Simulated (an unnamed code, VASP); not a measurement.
One calculation of LiOs, two programs

```xyz
2
Lattice="1.4879 0.8591 4.5685 -1.4879 0.8591 4.5685 0.0000 -1.7181 4.5685" Properties=species:S:1:pos:R:3 pbc="T T T"
Li    0.0000    0.0000    0.0000
Os    0.0000    0.0000    6.8527
```

Alike in both runs: task relaxation of cell and atoms; functional PBE; k mesh 6 × 6 × 6; occupations gaussian, width 0.1 eV; no spin polarisation.

|  | VASP | unnamed code |
| --- | --- | --- |
| version | VASP 6.6.1 | unnamed code |
| potentials or method | VASP PAW PBE potentials, release 64 (Li_sv, Os), cutoff 750 eV | scalar-relativistic, plane waves, PAW |
| valence electrons in the cell | 11 | 19 |

The unnamed code gave:

```
gap on the k mesh at the Fermi level, each at its own relaxed structure (eV) : none
relaxed volume (Å³/atom)                                                     : 13.80
relaxed cell length with the largest relative difference (Å)                 : 4.848
```

Q: Estimate VASP's values.

A: gap on the k mesh at the Fermi level, each at its own relaxed structure (eV): none; relaxed volume (Å³/atom): 13.78; relaxed cell length with the largest relative difference (Å): 4.843.

A gap of «none» marks a metal or a gap that the smearing closes. VASP's potentials hold 11 valence electrons a cell and the unnamed code's 19, so a difference there can come from the potentials and not from the codes.

The k mesh is coarse, so the values compare programs but aren't converged. Spin-orbit coupling is off throughout. Noted on VASP's run: the volume moved by over 15 %.

Cost of the runs:

- unnamed code: 7.5 s of wall time on 1 thread of an Arm Neoverse V1, started by `dft run input.yaml --threads 1 --pin off --max-ram 2048MiB --backend cpu --events-out ev --progress --plain --runs-dir out`.

Each time is that of a single run on a shared host, so it is rough. The unnamed code's time covers its whole relaxation, of 6 steps. The unnamed code was a development build.
